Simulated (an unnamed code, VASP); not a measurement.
AlNi3 in VASP and in the unnamed code

File INCAR:

```
SYSTEM = AlNi3
PREC = Accurate
ENCUT = 520
EDIFF = 1E-6
ISMEAR = 0
SIGMA = 0.15
LREAL = .FALSE.
LASPH = .TRUE.
NELM = 100
ALGO = Fast
ISIF = 2
LWAVE = .FALSE.
LCHARG = .FALSE.
GGA = PS
NBANDS = 24
```

Contents of KPOINTS:

```
Automatic mesh
0
G
  14 14 14
  0 0 0
```

Contents of POSCAR:

```
AlNi3
1.0
   -0.2580813051      2.5989073120      2.5989073120
    2.5989073120     -0.2580813051      2.5989073120
    2.5989073120      2.5989073120     -0.2580813051
Al Ni
1 3
Direct
    0.5000000000      0.5000000000      0.5000000000
    0.2500000000      0.2500000000      0.2500000000
    0.0000000000      0.0000000000      0.0000000000
    0.7500000000      0.7500000000      0.7500000000
```

Input for the unnamed code:

```yaml
crystal:
  lattice:
    - [-0.2580813051, 2.598907312, 2.598907312]
    - [2.598907312, -0.2580813051, 2.598907312]
    - [2.598907312, 2.598907312, -0.2580813051]
  atoms:
    - { symbol: Al, position: [0.5, 0.5, 0.5] }
    - { symbol: Ni, position: [0.25, 0.25, 0.25] }
    - { symbol: Ni, position: [0.0, 0.0, 0.0] }
    - { symbol: Ni, position: [0.75, 0.75, 0.75] }
basis:
  ecutwfc: 520.0
kpoints:
  mp_grid: { grid: [14, 14, 14] }
hamiltonian:
  xc: pbesol
  pseudopotentials: { kind: paw, paw: { folder: soft_1 } }
scf:
  occupations: { method: gaussian, width: 0.15 }
output:
  forces: true
  stress: true
  eigenvalues: true
```

Alike in both runs: task single point; functional PBEsol; k mesh 14 × 14 × 14; occupations gaussian, width 0.15 eV; no spin polarisation.

|  | VASP | unnamed code |
| --- | --- | --- |
| version | VASP 6.6.1 | unnamed code |
| potentials or method | VASP PAW PBE potentials, release 64 (Al, Ni) | scalar-relativistic, plane waves, PAW |
| plane-wave cutoff (eV) | 520 | 520 |
| valence electrons in the cell | 33 | 57 |

|  | VASP | unnamed code | unnamed code less VASP |
| --- | --- | --- | --- |
| gap on the k mesh at the Fermi level (eV) | none | none | - |
| pressure (GPa) | 27.2 | 27.2 | +0.05 |
| traceless stress, the component that is largest in VASP (GPa) | 24.70 | 24.87 | +0.171 |
| rms of the force components (eV/Å) | 0.136 | 0.154 | +0.0183 |

VASP's potentials were made for PBE, not for PBEsol, and the unnamed code warns of the same on its side. Atom by atom the forces differ by 0.018 eV/Å (rms over components). A gap of «none» marks a metal or a gap that the smearing closes. With one functional, cell and mesh, what is left measures potentials, basis and numerics. VASP's potentials hold 33 valence electrons a cell and the unnamed code's 57, so a difference there can come from the potentials and not from the codes.

How long it took:

- unnamed code: 8.4 s of wall time on 4 threads of an AMD EPYC 7R43 (Zen 3), started by `dft run input.yaml --threads 4 --pin off --max-ram 8192MiB --backend cpu --events-out ev --progress --plain --runs-dir out`.

Each run was timed once on a host shared with other jobs, which can slow it. A time includes anything else that the run computed. The unnamed code was a development build. These times show the scale of the cost.
